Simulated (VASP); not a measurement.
# MgO (R-3m) in VASP: notebook, part 2 of 2

VASP 6.6.1. Earlier steps stand in the parts before.

### Step 3. Single point, PBEsol

The input, INCAR:

```
SYSTEM = MgO
PREC     = Accurate       ! precision mode
ENCUT    = 600            ! plane-wave cutoff, eV
EDIFF    = 1E-6           ! SCF threshold, eV
ISMEAR   = 0              ! smearing method
SIGMA    = 0.01           ! smearing width, eV
LREAL    = .FALSE.        ! projectors in reciprocal space
LASPH    = .TRUE.         ! aspherical terms in the spheres
NELM     = 120            ! most SCF steps
ALGO     = Normal         ! electronic algorithm
ISIF     = 2              ! what is computed and relaxed
LWAVE    = .FALSE.        ! write WAVECAR
LCHARG   = .FALSE.        ! write CHGCAR
GGA      = PS             ! functional
NBANDS   = 11             ! bands
GGA_COMPAT= .FALSE.
```

The input, KPOINTS:

```
regular mesh
0
G
  9 9 9
  0 0 0
```

The input, POSCAR:

```
MgO
1.0
   -0.0189064053      2.1095454558      2.1095454558
    2.1095454558     -0.0189064053      2.1095454558
    2.1095454558      2.1095454558     -0.0189064053
Mg O
1 1
Direct
    0.0000000000      0.0000000000      0.0000000000
    0.5000000000      0.5000000000      0.5000000000
```

Potentials or basis: VASP PAW PBE potentials, release 64 (Mg, O).

Run with:

```console
cat potpaw_PBE.64/Mg/POTCAR potpaw_PBE.64/O/POTCAR > POTCAR
mpirun -np 1 vasp_std > vasp.out
```

OUTCAR:

```text
SYSTEM = MgO
   PREC = Accurate
   ENCUT = 600
   EDIFF = 1E-6
   ISMEAR = 0
   LREAL = .FALSE.
   LASPH = .TRUE.
   NELM = 120
   ISIF = 2
   GGA = PS

 ion  position               nearest neighbor table
   1  0.000  0.000  0.000-   2 2.12   2 2.12   2 2.12   2 2.12   2 2.12   2 2.12
   2  0.500  0.500  0.500-   1 2.12   1 2.12   1 2.12   1 2.12   1 2.12   1 2.12

  LATTYP: Found a trigonal (rhomboedric) cell.
 ALAT       =     2.9834077013
 COS(alpha) =     0.4910179676

  Lattice vectors:

 A1 = (  -0.0189064053,   2.1095454558,   2.1095454558)
 A2 = (   2.1095454558,  -0.0189064053,   2.1095454558)
 A3 = (   2.1095454558,   2.1095454558,  -0.0189064053)

Analysis of symmetry for initial positions (statically):
=====================================================================
 Subroutine PRICEL returns:
 Original cell was already a primitive cell.

 Routine SETGRP: Setting up the symmetry group for a
 trigonal (rhombohedral) supercell.

 Subroutine GETGRP returns: Found 12 space group operations
 (whereof 12 operations were pure point group operations)
 out of a pool of 12 trial point group operations.

The static configuration has the point symmetry D_3d.

Analysis of symmetry for dynamics (positions and initial velocities):
=====================================================================
 Subroutine PRICEL returns:
 Original cell was already a primitive cell.

 Routine SETGRP: Setting up the symmetry group for a
 trigonal (rhombohedral) supercell.

 Subroutine GETGRP returns: Found 12 space group operations
 (whereof 12 operations were pure point group operations)
 out of a pool of 12 trial point group operations.

The dynamic configuration has the point symmetry D_3d.

 Subroutine INISYM returns: Found 12 space group operations
 (whereof 12 operations are pure point group operations),
 and found     1 'primitive' translations

----------------------------------------------------------------------------------------

                                     Primitive cell
[... 119 lines left out ...]
   IVDW    =     0    specifies the selected vdW correction
   LEPSILON=     F    determine dielectric tensor
   LRPA    =     F    only Hartree local field effects (RPA)
 non-spin polarized calculation
 Gauss-broadening in eV      SIGMA  =   0.01
  energy-cutoff  :      600.00
  volume of cell :       19.03
 maximum number of plane-waves:       645
   NGX = 11   NGY = 11   NGZ = 11

 number of electron       8.0000004 magnetization

 Free energy of the ion-electron system (eV)
  ---------------------------------------------------
  ext. energy  EPLUGINS =         0.00000000
  ---------------------------------------------------
  free energy    TOTEN  =       -12.51009127 eV

  energy without entropy =      -12.51009127  energy(sigma->0) =      -12.51009127

 E-fermi :   3.1742     XC(G=0): -11.2217

 val. band max:        2.9954258999   @ k =   0.0000   0.0000   0.0000
 cond. band min:       7.3872993594   @ k =   0.0000   0.0000   0.0000
 fundamental gap:      4.3918734594
 Fermi energy:         3.1742461487

 k-point     1 :       0.0000    0.0000    0.0000
  band No.  band energies     occupation
      1     -14.1812      2.00000
      2       2.8972      2.00000
      3       2.8972      2.00000
      4       2.9954      2.00000
      5       7.3873      0.00000
      6      18.3324      0.00000
      7      18.3324      0.00000
      8      18.7270      0.00000
      9      22.2508      0.00000
     10      24.1210      0.00000
     11      24.1210      0.00000
[... 309 lines left out ...]
 k-point    24 :       0.4444    0.4444    0.0000
  band No.  band energies     occupation
      1     -12.7039      2.00000
      2      -1.0701      2.00000
      3       1.5700      2.00000
      4       1.6769      2.00000
      5      11.9177      0.00000
      6      12.6071      0.00000
      7      15.7202      0.00000
      8      21.3155      0.00000
      9      21.5037      0.00000
     10      28.0277      0.00000
     11      29.0826      0.00000

 [... further k-points ...]

------------------------ aborting loop because EDIFF is reached ----------------------------------------

  FORCE on cell =-STRESS in cart. coord.  units (eV):
  Direction    XX          YY          ZZ          XY          YZ          ZX
  --------------------------------------------------------------------------------------
  -------------------------------------------------------------------------------------
  Total       -0.3930782     -0.3930782     -0.3930782      0.1486014      0.1486014      0.1486014
  in kB      -33.0973730    -33.0973730    -33.0973730     12.5123080     12.5123080     12.5123080
  external PRESSURE =     -33.0973730 kB  Pullay stress =       0.0000000 kB

 VOLUME and BASIS-vectors are now :
 -----------------------------------------------------------------------------
  energy-cutoff  :      600.00
  volume of cell :       19.03
      direct lattice vectors                 reciprocal lattice vectors
    -0.018906405  2.109545456  2.109545456    -0.233855106  0.235969943  0.235969943
     2.109545456 -0.018906405  2.109545456     0.235969943 -0.233855106  0.235969943
     2.109545456  2.109545456 -0.018906405     0.235969943  0.235969943 -0.233855106

 POSITION                                       TOTAL-FORCE (eV/Angst)
 -----------------------------------------------------------------------------------
      0.00000      0.00000      0.00000        -0.000000      0.000000     -0.000000
      2.10009      2.10009      2.10009         0.000000     -0.000000      0.000000
 -----------------------------------------------------------------------------------
    total drift:                               -0.000000     -0.000000      0.000000

  FREE ENERGIE OF THE ION-ELECTRON SYSTEM (eV)
  ---------------------------------------------------
  free  energy   TOTEN  =       -12.5100912670 eV

  energy  without entropy=      -12.5100912670  energy(sigma->0) =      -12.51009127
```

OSZICAR:

```text
N       E                     dE             d eps       ncg     rms          rms(c)
DAV:   1     0.167130948690E+02    0.16713E+02   -0.50636E+03  2094   0.738E+02
DAV:   2    -0.131488420098E+02   -0.29862E+02   -0.28803E+02  2128   0.143E+02
DAV:   3    -0.138890973500E+02   -0.74026E+00   -0.73968E+00  2244   0.197E+01
DAV:   4    -0.138910065144E+02   -0.19092E-02   -0.19091E-02  2062   0.112E+00
DAV:   5    -0.138910125418E+02   -0.60274E-05   -0.60274E-05  2197   0.627E-02    0.664E+00
DAV:   6    -0.125482378565E+02    0.13428E+01   -0.77405E+00  1933   0.151E+01    0.223E+00
DAV:   7    -0.125241352356E+02    0.24103E-01   -0.53661E-02  2083   0.212E+00    0.131E+00
DAV:   8    -0.125104996490E+02    0.13636E-01   -0.25384E-02  1966   0.180E+00    0.229E-01
DAV:   9    -0.125101960860E+02    0.30356E-03   -0.36644E-04  2137   0.136E-01    0.144E-01
DAV:  10    -0.125100913529E+02    0.10473E-03   -0.45448E-04  2101   0.165E-01    0.554E-03
DAV:  11    -0.125100912670E+02    0.85947E-07   -0.47575E-06  2083   0.153E-02
   1 F= -.12510091E+02 E0= -.12510091E+02  d E =-.103690-143
```

stdout:

```text
POSCAR found type information on POSCAR MgO
 POSCAR found :  2 types and       2 ions
 scaLAPACK will be used
 -----------------------------------------------------------------------------
|                                                                             |
|                                                                             |
|     You enforced a specific xc type in the INCAR file but a different       |
|     I HOPE YOU KNOW WHAT YOU ARE DOING!                                     |
|                                                                             |
 -----------------------------------------------------------------------------

 LDA part: xc-table for (Slater+PW92), standard interpolation
 POSCAR, INCAR and KPOINTS ok, starting setup
 FFT: planning ... GRIDC
 FFT: planning ... GRID_SOFT
 FFT: planning ... GRID
 WAVECAR not read
 entering main loop
```

Wall time 8.2 s (1 thread of Intel Xeon 8481C, shared host); peak memory 0.15 GiB.

Results:

```
Free energy            : -12.5101 eV
Pressure               : -3.3 GPa
Band gap on the k mesh : 4.39 eV
```

Stress tensor (GPa, compression positive):
```
-3.31  1.25  1.25
 1.25 -3.31  1.25
 1.25  1.25 -3.31
```

Caveat: the cell stands under tension; the PAW data sets were made with another functional, which shifts forces and pressure a little.

### Step 4. Single point, PBEsol (strained cell)

The input, INCAR:

```
SYSTEM = MgO
ALGO = Normal
EDIFF = 1E-6
ENCUT = 600
GGA = PS
GGA_COMPAT = .False.
ISIF = 2
ISMEAR = 0
LASPH = .True.
LCHARG = .False.
LREAL = .False.
LWAVE = .False.
NBANDS = 11
NELM = 120
PREC = Accurate
SIGMA = 0.02
```

The input, KPOINTS:

```
k-points
0
Gamma
  9 9 9
  0 0 0
```

The input, POSCAR:

```
MgO
1.0
   -0.0145693146      2.1138825464      2.1138825464
    2.1138825464     -0.0145693146      2.1138825464
    2.1138825464      2.1138825464     -0.0145693146
Mg O
1 1
Direct
    0.0000000000      0.0000000000      0.0000000000
    0.5000000000      0.5000000000      0.5000000000
```

Run with:

```console
cat potpaw_PBE.64/Mg/POTCAR potpaw_PBE.64/O/POTCAR > POTCAR
mpirun -np 1 vasp_std > vasp.out
```

It took 10 s on 1 thread of Intel Xeon 8481C, shared host; peak memory 0.15 GiB.

It converged, with:

```
Free energy            : -12.5097 eV
Pressure               : -3.8 GPa
Band gap on the k mesh : 4.38 eV
```

Stress tensor (GPa, compression positive):
```
-3.76  0.96  0.96
 0.96 -3.76  0.96
 0.96  0.96 -3.76
```

Levels at points of the mesh, in eV from the valence-band top:
| k point | band 1 | band 2 | band 3 | band 4 | band 5 | band 6 | band 7 | band 8 |
| --- | --- | --- | --- | --- | --- | --- | --- | --- |
| (0.00, 0.00, 0.00) | -17.15 | -0.08 | -0.08 | 0.00 | 4.38 | 15.36 | 15.36 | 15.67 |

Caveat: the cell differs from its parent crystal (strained cell); the cell stands under tension; the PAW data sets were made with another functional, which shifts forces and pressure a little.

### Step 5. Relaxation of the atoms, PBEsol (strained cell)

The input, INCAR:

```
SYSTEM = MgO
ALGO     = Normal         ! electronic algorithm
EDIFF    = 1E-7           ! SCF threshold, eV
EDIFFG   = -0.002         ! ionic threshold
ENCUT    = 520            ! plane-wave cutoff, eV
GGA      = PS             ! functional
GGA_COMPAT= .FALSE.      
IBRION   = 2              ! ionic algorithm
ISIF     = 2              ! what is computed and relaxed
ISMEAR   = 0              ! smearing method
LASPH    = .TRUE.         ! aspherical terms in the spheres
LCHARG   = .FALSE.        ! write CHGCAR
LREAL    = .FALSE.        ! projectors in reciprocal space
LWAVE    = .FALSE.        ! write WAVECAR
NELM     = 120            ! most SCF steps
NELMIN   = 4            
NSW      = 60             ! ionic steps
PREC     = Accurate       ! precision mode
SIGMA    = 0.02           ! smearing width, eV
```

The input, KPOINTS:

```
k-points
0
G
  9 9 9
  0 0 0
```

The input, POSCAR:

```
MgO
1.0
   -0.0189064053      2.1095454558      2.1095454558
    2.1095454558     -0.0189064053      2.1095454558
    2.1095454558      2.1095454558     -0.0189064053
Mg O
1 1
Direct
    0.0000000000      0.0000000000      0.0000000000
    0.5000000000      0.5000000000      0.5000000000
```

Run with:

```console
cat potpaw_PBE.64/Mg/POTCAR potpaw_PBE.64/O/POTCAR > POTCAR
mpirun -np 1 vasp_std > vasp.out
```

It took 8.4 s on 1 thread of Intel Xeon 8481C, shared host; peak memory 0.15 GiB.

It converged, with:

```yaml
Free_energy: -12.5072 eV
Pressure_after_relaxing: -3.1 GPa
Band_gap_on_the_k_mesh: 4.39 eV
```

Stress tensor (GPa, compression positive):
```
-3.09  1.25  1.25
 1.25 -3.09  1.25
 1.25  1.25 -3.09
```

Final structure:
```
CELL_PARAMETERS angstrom
-0.01891 2.10955 2.10955
2.10955 -0.01891 2.10955
2.10955 2.10955 -0.01891
ATOMIC_POSITIONS crystal
Mg 0.00000 0.00000 0.00000
O 0.50000 0.50000 0.50000
```

Levels at points of the mesh, in eV from the valence-band top:
| k point | band 1 | band 2 | band 3 | band 4 | band 5 | band 6 | band 7 | band 8 |
| --- | --- | --- | --- | --- | --- | --- | --- | --- |
| (0.00, 0.00, 0.00) | -17.18 | -0.10 | -0.10 | 0.00 | 4.39 | 15.33 | 15.33 | 15.73 |

Caveat: the cell differs from its parent crystal (strained cell); the PAW data sets were made with another functional, which shifts forces and pressure a little.

### Step 6. Relaxation of the atoms, PBEsol (strained cell)

The input, INCAR:

```
PREC = Accurate
ENCUT = 520
EDIFF = 1E-7
ISMEAR = 0
SIGMA = 0.02
LREAL = F
LASPH = T
NELM = 120
ALGO = Normal
ISIF = 2
LWAVE = F
LCHARG = F
GGA = PS
IBRION = 2
NSW = 60
EDIFFG = -0.002
GGA_COMPAT = F
NELMIN = 4
```

The input, KPOINTS:

```
regular mesh
0
Gamma
  9 9 9
```

The input, POSCAR:

```
MgO
1.0
   -0.0145693146      2.1138825464      2.1138825464
    2.1138825464     -0.0145693146      2.1138825464
    2.1138825464      2.1138825464     -0.0145693146
Mg O
1 1
Direct
    0.0000000000      0.0000000000      0.0000000000
    0.5000000000      0.5000000000      0.5000000000
```

Potentials or basis: VASP PAW PBE potentials, release 64 (Mg, O).

Run with:

```console
cat potpaw_PBE.64/Mg/POTCAR potpaw_PBE.64/O/POTCAR > POTCAR
mpirun -np 1 vasp_std > vasp.out
```

It took 8.7 s on 1 thread of Intel Xeon 8481C, shared host; peak memory 0.14 GiB.

Results (log left out):

```
Free energy             : -12.5069 eV
Pressure after relaxing : -3.5 GPa
Band gap on the k mesh  : 4.38 eV
```

Stress tensor (GPa, compression positive):
```
-3.55  0.96  0.96
 0.96 -3.55  0.96
 0.96  0.96 -3.55
```

Final structure:
```yaml
crystal:
  lattice:
    - [-0.01457, 2.11388, 2.11388]
    - [2.11388, -0.01457, 2.11388]
    - [2.11388, 2.11388, -0.01457]
  atoms:
    - { symbol: Mg, position: [0.00000, 0.00000, 0.00000] }
    - { symbol: O, position: [0.50000, 0.50000, 0.50000] }
```

Levels at points of the mesh, in eV from the valence-band top:
```tsv
k point	band 1	band 2	band 3	band 4	band 5	band 6	band 7	band 8
(0.00, 0.00, 0.00)	-17.15	-0.08	-0.08	0.00	4.38	15.36	15.36	15.66
```

Caveat: the cell differs from its parent crystal (strained cell); the PAW data sets were made with another functional, which shifts forces and pressure a little.

### Step 7. The runs side by side

```tsv
task	cell	cutoff (eV)	smearing	gap on the mesh (eV)	pressure (GPa)
single point	a = 2.983 Å, angles 60.6°, 2 atoms	600	gaussian 0.02 eV	4.39	-3.3
single point	a = 2.983 Å, angles 60.6°, 2 atoms	600	gaussian 0.01 eV	4.39	-3.3
single point	a = 2.990 Å, angles 60.5°, 2 atoms	600	gaussian 0.02 eV	4.38	-3.8
relaxation of the atoms	atoms relaxed from a = 2.983 Å, angles 60.6°, 2 atoms	520	gaussian 0.02 eV	4.39	-3.1
relaxation of the atoms	atoms relaxed from a = 2.990 Å, angles 60.5°, 2 atoms	520	gaussian 0.02 eV	4.38	-3.5
```

Alike in all rows: level PBEsol; potentials or basis VASP PAW PBE potentials, release 64 (Mg, O); no spin polarisation; k mesh 9 × 9 × 9.

Caveats: the PAW data sets were made with another functional, which shifts forces and pressure a little; the cell stands under tension (at least some runs).

Absolute energies hang on the potentials; compare differences alone.
